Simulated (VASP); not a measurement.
# SrB (Fm-3m) in VASP: notebook, part 2 of 2

VASP 6.6.1.

### 3 Single point, PBE

This run uses another cell than the first one, of 26.50 Å³/atom.

INCAR reads:

```
ALGO = Normal ; EDIFF = 1E-6
ENCUT = 500 ; GGA = PE
GGA_COMPAT = F ; ISIF = 2
ISMEAR = 0 ; LASPH = T
LCHARG = F ; LREAL = F
LWAVE = F ; NBANDS = 14
NELM = 120 ; PREC = Accurate
SIGMA = 0.1
```

KPOINTS reads:

```
k-points
0
Gamma
  6 6 6
```

POSCAR reads:

```
SrB
1.0
    0.0000000000      2.9812167278      2.9812167278
    2.9812167278      0.0000000000      2.9812167278
    2.9812167278      2.9812167278      0.0000000000
Sr B
1 1
Direct
    0.5000000000      0.5000000000      0.5000000000
    0.0000000000      0.0000000000      0.0000000000
```

Potentials or basis: VASP PAW PBE potentials, release 64 (Sr_sv, B).

Started as:

```
cat potpaw_PBE.64/Sr_sv/POTCAR potpaw_PBE.64/B/POTCAR > POTCAR
mpirun -np 1 vasp_std > vasp.out
```

OUTCAR:

```text
EDIFF = 1E-6
   ENCUT = 500
   GGA = PE
   ISIF = 2
   ISMEAR = 0
   LASPH = T
   LREAL = F
   NELM = 120
   PREC = Accurate

 ion  position               nearest neighbor table
   1  0.500  0.500  0.500-   2 2.98   2 2.98   2 2.98   2 2.98   2 2.98   2 2.98
   2  0.000  0.000  0.000-   1 2.98   1 2.98   1 2.98   1 2.98   1 2.98   1 2.98

  LATTYP: Found a face centered cubic cell.
 ALAT       =     5.9624334556

  Lattice vectors:

 A1 = (   0.0000000000,   2.9812167278,   2.9812167278)
 A2 = (   2.9812167278,   0.0000000000,   2.9812167278)
 A3 = (   2.9812167278,   2.9812167278,   0.0000000000)

Analysis of symmetry for initial positions (statically):
=====================================================================
 Subroutine PRICEL returns:
 Original cell was already a primitive cell.

 Routine SETGRP: Setting up the symmetry group for a
 face centered cubic supercell.

 Subroutine GETGRP returns: Found 48 space group operations
 (whereof 48 operations were pure point group operations)
 out of a pool of 48 trial point group operations.

The static configuration has the point symmetry O_h .

Analysis of symmetry for dynamics (positions and initial velocities):
=====================================================================
 Subroutine PRICEL returns:
 Original cell was already a primitive cell.

 Routine SETGRP: Setting up the symmetry group for a
 face centered cubic supercell.

 Subroutine GETGRP returns: Found 48 space group operations
 (whereof 48 operations were pure point group operations)
 out of a pool of 48 trial point group operations.

The dynamic configuration has the point symmetry O_h .

 Subroutine INISYM returns: Found 48 space group operations
 (whereof 48 operations are pure point group operations),
 and found     1 'primitive' translations

----------------------------------------------------------------------------------------

                                     Primitive cell

[... 110 lines left out ...]
   LEPSILON=     F    determine dielectric tensor
   LRPA    =     F    only Hartree local field effects (RPA)
 non-spin polarized calculation
 Gauss-broadening in eV      SIGMA  =   0.10
  energy-cutoff  :      500.00
  volume of cell :       52.99
 maximum number of plane-waves:      1363
   NGX = 15   NGY = 15   NGZ = 15

 number of electron      13.0000000 magnetization

 Free energy of the ion-electron system (eV)
  ---------------------------------------------------
  ext. energy  EPLUGINS =         0.00000000
  ---------------------------------------------------
  free energy    TOTEN  =        -5.92759524 eV

  energy without entropy =       -5.89541812  energy(sigma->0) =       -5.91150668

 E-fermi :   1.6847     XC(G=0):  -8.6487

 val. band max:        1.6534410078   @ k =  -0.3333   0.1667   0.0000
 cond. band min:       1.7032950262   @ k =   0.5000   0.3333   0.0000
 fundamental gap:      0.0498540184
 Fermi energy:         1.6847212791

 k-point     1 :       0.0000    0.0000    0.0000
  band No.  band energies     occupation
      1     -33.0058      2.00000
      2     -14.9465      2.00000
      3     -14.9465      2.00000
      4     -14.9465      2.00000
      5      -4.9541      2.00000
      6       3.3276      0.00000
      7       3.3276      0.00000
      8       3.3276      0.00000
      9       5.2213      0.00000
     10       5.2213      0.00000
     11       5.2213      0.00000
     12       6.4961      0.00000
     13       6.4961      0.00000
     14       6.6116      0.00000
[... 241 lines left out ...]
      1     -32.9802      2.00000
      2     -15.1597      2.00000
      3     -15.0829      2.00000
      4     -15.0494      2.00000
      5      -3.5942      2.00000
      6       1.1135      2.00000
      7       1.6153      1.67354
      8       1.6494      1.38299
      9       4.8648      0.00000
     10       7.2780      0.00000
     11       8.0269      0.00000
     12       8.6659      0.00000
     13       9.0242      0.00000
     14      10.0897      0.00000

------------------------ aborting loop because EDIFF is reached ----------------------------------------

  FORCE on cell =-STRESS in cart. coord.  units (eV):
  Direction    XX          YY          ZZ          XY          YZ          ZX
  --------------------------------------------------------------------------------------
  -------------------------------------------------------------------------------------
  Total        0.0257701      0.0257701      0.0257701     -0.0000000      0.0000000      0.0000000
  in kB        0.7791399      0.7791399      0.7791399     -0.0000000      0.0000000      0.0000000
  external PRESSURE =       0.7791399 kB  Pullay stress =       0.0000000 kB

 VOLUME and BASIS-vectors are now :
 -----------------------------------------------------------------------------
  energy-cutoff  :      500.00
  volume of cell :       52.99
      direct lattice vectors                 reciprocal lattice vectors
     0.000000000  2.981216728  2.981216728    -0.167716756  0.167716756  0.167716756
     2.981216728  0.000000000  2.981216728     0.167716756 -0.167716756  0.167716756
     2.981216728  2.981216728  0.000000000     0.167716756  0.167716756 -0.167716756

 POSITION                                       TOTAL-FORCE (eV/Angst)
 -----------------------------------------------------------------------------------
      2.98122      2.98122      2.98122         0.000000     -0.000000      0.000000
      0.00000      0.00000      0.00000        -0.000000      0.000000     -0.000000
 -----------------------------------------------------------------------------------
    total drift:                               -0.000000     -0.000000      0.000000

  FREE ENERGIE OF THE ION-ELECTRON SYSTEM (eV)
  ---------------------------------------------------
  free  energy   TOTEN  =        -5.9275952399 eV

  energy  without entropy=       -5.8954181155  energy(sigma->0) =       -5.91150668
```

OSZICAR:

```text
N       E                     dE             d eps       ncg     rms          rms(c)
DAV:   1     0.443324834028E+02    0.44332E+02   -0.55968E+03   448   0.747E+02
DAV:   2    -0.366812544733E+01   -0.48001E+02   -0.46638E+02   598   0.168E+02
DAV:   3    -0.601015314478E+01   -0.23420E+01   -0.23261E+01   756   0.285E+01
DAV:   4    -0.604124679209E+01   -0.31094E-01   -0.31071E-01   506   0.238E+00
DAV:   5    -0.604167066814E+01   -0.42388E-03   -0.42385E-03   638   0.228E-01    0.170E+01
DAV:   6    -0.593037912221E+01    0.11129E+00   -0.14403E-01   520   0.206E+00    0.108E+01
DAV:   7    -0.593143797338E+01   -0.10589E-02   -0.11667E-01   580   0.219E+00    0.119E+00
DAV:   8    -0.592743422077E+01    0.40038E-02   -0.17282E-02   532   0.593E-01    0.282E-01
DAV:   9    -0.592757253665E+01   -0.13832E-03   -0.71693E-04   520   0.168E-01    0.112E-01
DAV:  10    -0.592759265415E+01   -0.20118E-04   -0.27698E-05   550   0.314E-02    0.302E-02
DAV:  11    -0.592759519213E+01   -0.25380E-05   -0.29181E-06   538   0.121E-02    0.876E-03
DAV:  12    -0.592759523989E+01   -0.47751E-07   -0.82313E-07   422   0.448E-03
   1 F= -.59275952E+01 E0= -.59115067E+01  d E =-.321771E-01
```

It took 10 s on 1 thread of Intel Xeon Platinum 8375C at 2.90GHz (Ice Lake), shared host; peak memory 0.17 GiB.

What came out:

```
Free energy            : -5.9276 eV
Pressure               : 0.1 GPa
Band gap on the k mesh : zero (an odd number of electrons rules out a gap without spin polarisation)
```

Caveat: an odd number of electrons without spin polarisation forces a metal; a magnetic or distorted state may lie lower.

### 4 Relaxation of cell and atoms, PBE

INCAR reads:

```
SYSTEM = SrB
  PREC = Accurate
  ENCUT = 500
  EDIFF = 1E-7
  ISMEAR = 0
  SIGMA = 0.1
  LREAL = .False.
  LASPH = .True.
  NELM = 120
  ALGO = Normal
  ISIF = 3
  LWAVE = .False.
  LCHARG = .False.
  GGA = PE
  IBRION = 2
  NSW = 90
  EDIFFG = -0.04
  GGA_COMPAT = .False.
  NELMIN = 4
```

KPOINTS reads:

```
Automatic mesh
0
Gamma
  6 6 6
  0 0 0
```

POSCAR reads:

```
SrB
1.0
    0.0000000000      2.6783571200      2.6783571200
    2.6783571200      0.0000000000      2.6783571200
    2.6783571200      2.6783571200      0.0000000000
Sr B
1 1
Direct
    0.5000000000      0.5000000000      0.5000000000
    0.0000000000      0.0000000000      0.0000000000
```

Potentials or basis: VASP PAW PBE potentials, release 64 (Sr_sv, B).

Started as:

```
cat potpaw_PBE.64/Sr_sv/POTCAR potpaw_PBE.64/B/POTCAR > POTCAR
mpirun -np 1 vasp_std > vasp.out
```

OUTCAR:

```text
SYSTEM = SrB
   PREC = Accurate
   ENCUT = 500
   EDIFF = 1E-7
   ISMEAR = 0
   LREAL = .False.
   LASPH = .True.
   NELM = 120
   ISIF = 3
   GGA = PE
   IBRION = 2
   NSW = 90
   EDIFFG = -0.04
   NELMIN = 4

 ion  position               nearest neighbor table
   1  0.500  0.500  0.500-   2 2.68   2 2.68   2 2.68   2 2.68   2 2.68   2 2.68
   2  0.000  0.000  0.000-   1 2.68   1 2.68   1 2.68   1 2.68   1 2.68   1 2.68

  LATTYP: Found a face centered cubic cell.
 ALAT       =     5.3567142400

  Lattice vectors:

 A1 = (   0.0000000000,   2.6783571200,   2.6783571200)
 A2 = (   2.6783571200,   0.0000000000,   2.6783571200)
 A3 = (   2.6783571200,   2.6783571200,   0.0000000000)

Analysis of symmetry for initial positions (statically):
=====================================================================
 Subroutine PRICEL returns:
 Original cell was already a primitive cell.

 Routine SETGRP: Setting up the symmetry group for a
 face centered cubic supercell.

 Subroutine GETGRP returns: Found 48 space group operations
 (whereof 48 operations were pure point group operations)
 out of a pool of 48 trial point group operations.

The static configuration has the point symmetry O_h .

Analysis of symmetry for dynamics (positions and initial velocities):
=====================================================================
 Subroutine PRICEL returns:
 Original cell was already a primitive cell.

 Routine SETGRP: Setting up the symmetry group for a
 face centered cubic supercell.

 Subroutine GETGRP returns: Found 48 space group operations
 (whereof 48 operations were pure point group operations)
 out of a pool of 48 trial point group operations.

The dynamic configuration has the point symmetry O_h .

 Subroutine INISYM returns: Found 48 space group operations
 (whereof 48 operations are pure point group operations),
 and found     1 'primitive' translations

----------------------------------------------------------------------------------------

                                     Primitive cell

  volume of cell :      38.4269

  direct lattice vectors                    reciprocal lattice vectors
[... 89 lines left out ...]
   NELECT =      13.0000    total number of electrons
   NUPDOWN=      -1.0000    fix difference up-down
   EMIN   =  10.00;   EMAX   =-10.00  energy-range for DOS
   EFERMI =   0.00;   METHOD = LEGACY
   ISMEAR =     0;   SIGMA  =   0.10  broadening in eV -4-tet -1-fermi 0-gaus
   EFERMI_NEDOS =   21; number of points for ismear=-14 and -15
   IALGO  =     38    algorithm
   IMIX   =      4    mixing-type and parameters
     AMIX     =   0.40;   BMIX     =  1.00
     AMIX_MAG =   1.60;   BMIX_MAG =  1.00
  volume/ion in A,a.u.               =      19.21       129.66
  Fermi-wavevector in a.u.,A,eV,Ry     =   1.140716  2.155640 17.704344  1.301233
  Thomas-Fermi vector in A             =   2.277417
   LORBIT       =      0    0 simple, 1 ext, 2 COOP (PROOUT), +10 PAW based schemes
   GGA     = PE    functional components
   LHFCALC =     F    Hartree Fock is set to
   AEXX    =    0.0000 exact exchange contribution
   IVDW    =     0    specifies the selected vdW correction
   LEPSILON=     F    determine dielectric tensor
   LRPA    =     F    only Hartree local field effects (RPA)
 conjugate gradient relaxation of ions
 non-spin polarized calculation
 Gauss-broadening in eV      SIGMA  =   0.10
  energy-cutoff  :      500.00
  volume of cell :       38.43
 maximum number of plane-waves:       983
   NGX = 13   NGY = 13   NGZ = 13

--------------------------------------- Ionic step        1  -------------------------------------------

 number of electron      13.0000000 magnetization

 Free energy of the ion-electron system (eV)
  ---------------------------------------------------
  ext. energy  EPLUGINS =         0.00000000
  ---------------------------------------------------
  free energy    TOTEN  =        -5.19253417 eV

  energy without entropy =       -5.16666172  energy(sigma->0) =       -5.17959794

 E-fermi :   3.1849     XC(G=0):  -9.8863

 val. band max:        3.1775091369   @ k =  -0.3333   0.1667   0.0000
 cond. band min:       3.1916570726   @ k =   0.1667   0.1667   0.0000
 fundamental gap:      0.0141479358
 Fermi energy:         3.1849284336

 k-point     1 :       0.0000    0.0000    0.0000
  band No.  band energies     occupation
      1     -30.6620      2.00000
      2     -12.5168      2.00000
      3     -12.5168      2.00000
      4     -12.5168      2.00000
      5      -4.0199      2.00000
      6       5.3953      0.00000
      7       5.3953      0.00000
      8       5.3953      0.00000
      9       6.9902      0.00000
     10       6.9902      0.00000
[... 264 lines left out ...]
--------------------------------------- Ionic step        3  -------------------------------------------

 number of electron      13.0000000 magnetization

 Free energy of the ion-electron system (eV)
  ---------------------------------------------------
  ext. energy  EPLUGINS =         0.00000000
  ---------------------------------------------------
  free energy    TOTEN  =        -5.92388406 eV

  energy without entropy =       -5.89170921  energy(sigma->0) =       -5.90779663

 E-fermi :   1.6871     XC(G=0):  -8.6512

 val. band max:        1.6558295810   @ k =  -0.3333   0.1667   0.0000
 cond. band min:       1.7058088809   @ k =   0.5000   0.3333   0.0000
 fundamental gap:      0.0499792999
 Fermi energy:         1.6870882217

 k-point     1 :       0.0000    0.0000    0.0000
  band No.  band energies     occupation
      1     -33.0015      2.00000
      2     -14.9405      2.00000
      3     -14.9405      2.00000
      4     -14.9405      2.00000
      5      -4.9534      2.00000
      6       3.3309      0.00000
      7       3.3309      0.00000
      8       3.3309      0.00000
      9       5.2248      0.00000
     10       5.2248      0.00000
[... 222 lines left out ...]
  FREE ENERGIE OF THE ION-ELECTRON SYSTEM (eV)
  ---------------------------------------------------
  free  energy   TOTEN  =        -5.9238840550 eV

  energy  without entropy=       -5.8917092060  energy(sigma->0) =       -5.90779663

 reached required accuracy - stopping structural energy minimisation
```

OSZICAR:

```text
N       E                     dE             d eps       ncg     rms          rms(c)
DAV:   1     0.459426163045E+02    0.45943E+02   -0.65369E+03   320   0.112E+03
DAV:   2    -0.331175632166E+01   -0.49254E+02   -0.48282E+02   428   0.202E+02
DAV:   3    -0.536694307649E+01   -0.20552E+01   -0.20336E+01   464   0.374E+01
[... 35 lines left out ...]
DAV:   6    -0.592388520284E+01   -0.32592E-04   -0.46394E-05   568   0.509E-02    0.121E-02
DAV:   7    -0.592388451153E+01    0.69132E-06   -0.92953E-07   514   0.838E-03    0.332E-03
DAV:   8    -0.592388424879E+01    0.26274E-06   -0.92044E-07   470   0.510E-03    0.203E-03
DAV:   9    -0.592388407092E+01    0.17786E-06   -0.27323E-08   194   0.211E-03    0.372E-04
DAV:  10    -0.592388405501E+01    0.15912E-07   -0.10590E-08   184   0.934E-04
   3 F= -.59238841E+01 E0= -.59077966E+01  d E =-.731350E+00
```

It took 20 s on 1 thread of Intel Xeon Platinum 8375C at 2.90GHz (Ice Lake), shared host; peak memory 0.16 GiB.

What came out:

```
Free energy                           : -5.9239 eV
Relaxed volume                        : 26.48 Å³/atom
Relaxed cell                          : a = 4.215 Å, b = 4.215 Å, c = 4.215 Å, α = 60.00°, β = 60.00°, γ = 60.00°
Space group after relaxing (to 0.1 Å) : Fm-3m (No. 225)
Energy gained by relaxing             : 365.7 meV/atom
Ionic steps                           : 3
Pressure after relaxing               : 0.1 GPa
Band gap on the k mesh                : zero (an odd number of electrons rules out a gap without spin polarisation)
```

The path:
```csv
step,energy change (eV),largest force (eV/Å),pressure (GPa),volume (Å³)
1,0.0000,0.0000,20.58,38.43
2,-0.7302,0.0000,-0.49,53.85
3,-0.7313,0.0000,0.08,52.96
```

Final structure:
```cif
data_structure
_symmetry_space_group_name_H-M 'P 1'
_symmetry_Int_Tables_number 1
_cell_length_a 4.2151
_cell_length_b 4.2151
_cell_length_c 4.2151
_cell_angle_alpha 60.000
_cell_angle_beta 60.000
_cell_angle_gamma 60.000
_cell_volume 52.96
loop_
_atom_site_label
_atom_site_type_symbol
_atom_site_fract_x
_atom_site_fract_y
_atom_site_fract_z
_atom_site_occupancy
Sr1 Sr 0.50000 0.50000 0.50000 1
B1 B 0.00000 0.00000 0.00000 1
```

Levels at points of the mesh, in eV from the Fermi level:
| k point | band 2 | band 3 | band 4 | band 5 | band 6 | band 7 | band 8 | band 9 | band 10 |
| --- | --- | --- | --- | --- | --- | --- | --- | --- | --- |
| (0.00, 0.00, 0.00) | -16.63 | -16.63 | -16.63 | -6.64 | 1.64 | 1.64 | 1.64 | 3.54 | 3.54 |
| (0.50, 0.00, 0.00) | -16.92 | -16.66 | -16.66 | -4.91 | -2.15 | -0.04 | -0.04 | 5.17 | 5.79 |
| (0.50, 0.50, 0.00) | -16.88 | -16.73 | -16.73 | -5.49 | -0.68 | 0.90 | 0.90 | 1.42 | 6.01 |

Caveat: the volume moved by over 15 % at a fixed basis, so the end points are rough; an odd number of electrons without spin polarisation forces a metal; a magnetic or distorted state may lie lower.

### 5 Single point, PBE

INCAR reads:

```
PREC = Accurate
ENCUT = 500
EDIFF = 1E-6
ISMEAR = 0
SIGMA = 0.2
LREAL = False
LASPH = True
NELM = 120
ALGO = Normal
ISIF = 2
LWAVE = False
LCHARG = True
GGA = PE
LELF = True
LVHAR = True
NBANDS = 21
GGA_COMPAT = False
```

KPOINTS reads:

```
regular mesh
0
Gamma
  6 6 6
```

POSCAR reads:

```
SrB
1.0
   -2.9812167278      0.0000000000     -2.9812167278
   -2.9812167278     -2.9812167278      0.0000000000
   -5.9624334556      2.9812167278      2.9812167278
Sr B
2 2
Direct
    0.2500000000      0.2500000000      0.2500000000
    0.7500000000      0.7500000000      0.7500000000
    0.0000000000      0.0000000000      0.0000000000
    0.5000000000      0.5000000000      0.5000000000
```

Started as:

```
cat potpaw_PBE.64/Sr_sv/POTCAR potpaw_PBE.64/B/POTCAR > POTCAR
mpirun -np 1 vasp_std > vasp.out
```

Wall time 48 s (1 thread of Intel Xeon Platinum 8375C at 2.90GHz (Ice Lake), shared host); peak memory 0.25 GiB.

Results (log left out):

```
Free energy            : -11.9553 eV
Pressure               : 0.1 GPa
Band gap on the k mesh : zero (bands 13 and 14 overlap by 0.98 eV)
```

Levels at points of the mesh, in eV from the Fermi level:
```
           k point  band 9  band 10  band 11  band 12  band 13  band 14  band 15  band 16  band 17  band 18
(0.00, 0.00, 0.00)   -6.62    -4.89    -2.12    -0.01    -0.01     1.67     1.67     1.67     3.55     3.55
(0.50, 0.00, 0.00)   -5.20    -5.20    -1.20    -1.20    -0.16    -0.16     0.41     0.41     3.28     3.28
(0.50, 0.50, 0.00)   -5.47    -4.89    -2.12    -0.66    -0.02    -0.01     0.92     0.92     1.44     5.19
(0.00, 0.00, 0.50)   -5.91    -5.91    -0.44    -0.44     0.61     0.61     0.61     0.61     3.90     3.90
```

### 6 The runs side by side

| task | cell | smearing | gap on the mesh (eV) | pressure (GPa) |
| --- | --- | --- | --- | --- |
| single point | a = 3.788 Å, angles 60.0°, 2 atoms, atomic positions A | gaussian 0.1 eV | none | 20.6 |
| single point | a = 4.216 Å, angles 60.0°, 2 atoms, atomic positions A | gaussian 0.1 eV | none | 0.1 |
| relaxation of cell and atoms | relaxed from a = 3.788 Å, angles 60.0°, 2 atoms, atomic positions A | gaussian 0.1 eV | none | 0.1 |
| single point | a = 4.216, b = 4.216, c = 7.302 Å, angles 73.2, 73.2, 60.0°, 4 atoms, atomic positions B | gaussian 0.2 eV | none | 0.1 |

Alike in all rows: level PBE; potentials or basis VASP PAW PBE potentials, release 64 (Sr_sv, B); no spin polarisation; k mesh 6 × 6 × 6; cutoff (eV) 500.

Caveats: an odd number of electrons without spin polarisation forces a metal (at least some runs); a magnetic or distorted state may lie lower (at least some runs); the cell stands under pressure (at least some runs); the volume moved by over 15 % at a fixed basis, so the end points are rough (at least some runs).

Absolute energies hang on the potentials; compare differences alone.

The gap in the log of VASP goes by the Fermi energy; the results here count the filled bands.